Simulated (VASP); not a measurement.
## Mn: single point with PBEsol

The system is Mn.

```
Mn
1.0
     2.40914    0.00000    0.00000
    -1.20457    2.08637    0.00000
     0.00000    0.00000    4.08659
Mn
2
Direct
  0.66667 0.33333 0.75000
  0.33333 0.66667 0.25000
```

This cell differs from its parent crystal: strain -0.030 along x and y, +0.015 along z.

| Item | Value |
| --- | --- |
| Program | VASP 6.6.1 |
| Task | single point |
| Functional | PBEsol |
| Potentials or basis | VASP PAW PBE potentials, release 64 (Mn_pv) |
| Cutoff | 520 eV |
| k mesh | 21 × 21 × 12 |
| Occupations | gaussian, width 0.15 eV |
| Spin | no spin polarisation |
| Dipole correction | no |
| Further INCAR settings | ALGO = Fast; EDIFF = 1e-07; NBANDS = 20 |

The pressure is 2.1 GPa and the band gap on the k mesh is zero (band 13 reaches 11.91 eV, above the bottom of band 14 at 9.86 eV).

Stress tensor (GPa, compression positive):
```
  8.72   0.00   0.00
  0.00   8.72   0.00
  0.00   0.00 -11.01
```

Levels at points of the mesh, in eV from the Fermi level:
```csv
k point,band 11,band 12,band 13,band 14,band 15,band 16
"(0.00, 0.00, 0.00)",-1.01,-0.59,-0.59,0.17,0.24,0.24
"(0.00, 0.00, 0.50)",-1.04,-1.04,-1.04,-1.04,1.22,1.22
```

Run time: 2.3 min on 1 thread of Intel(R) Xeon(R) Platinum 8375C CPU @ 2.90GHz (Ice Lake), with other jobs on the host, peak memory 0.21 GiB.

Caveat: the cell differs from its parent crystal (strain -0.030 along x and y, +0.015 along z); the PAW data sets were made with another functional, which shifts forces and pressure a little; the run has no spin polarisation. Spin polarisation is off, so any magnetic state and its effect on volume and gap are missing.
